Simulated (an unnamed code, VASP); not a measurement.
**Ti3Al5 in VASP and in the unnamed code**

```xyz
8
Lattice="3.8833 0.0000 0.0000 0.0000 3.8833 0.0000 0.0000 0.0000 8.5043" Properties=species:S:1:pos:R:3 pbc="T T T"
Ti    0.0000    0.0000    4.2522
Ti    1.9416    1.9416    0.0000
Ti    1.9416    1.9416    4.2522
Al    0.0000    1.9416    2.1461
Al    0.0000    1.9416    6.3582
Al    1.9416    0.0000    2.1461
Al    1.9416    0.0000    6.3582
Al    0.0000    0.0000    0.0000
```

Change from the starting cell: strain +0.000 along x and y, +0.025 along z, atoms carried along.

Alike in both runs: task single point; functional PBEsol; k mesh 10 × 10 × 6; occupations gaussian, width 0.15 eV; no spin polarisation.

|  | VASP | unnamed code |
| --- | --- | --- |
| version | VASP 6.6.1 | unnamed code |
| potentials or method | VASP PAW PBE potentials, release 64 (Ti_sv, Al) | scalar-relativistic, plane waves, PAW |
| plane-wave cutoff (eV) | 520 | 420 |
| valence electrons in the cell | 51 | 51 |

|  | VASP | unnamed code | unnamed code less VASP |
| --- | --- | --- | --- |
| gap on the k mesh at the Fermi level (eV) | none | none | - |
| pressure (GPa) | -2.6 | -2.7 | -0.07 |
| traceless stress, the component that is largest in VASP (GPa) | -2.46 | -2.47 | -0.002 |
| rms of the force components (eV/Å) | 0.009 | 0.010 | +0.0005 |

VASP's potentials were made for PBE, not for PBEsol. Atom by atom the forces differ by 0.001 eV/Å (rms over components). A gap of «none» marks a metal or a gap that the smearing closes.

Run times:

- unnamed code: 9.9 s of wall time on 2 threads of an Intel Xeon Platinum 8375C (Ice Lake), started by `dft run input.yaml --threads 2 --pin off --max-ram 5120MiB --backend cpu --events-out ev --progress --plain --runs-dir out`.

Each time is that of a single run on a shared host, so it is rough. A run may also have computed things that aren't shown. The unnamed code was a development build.
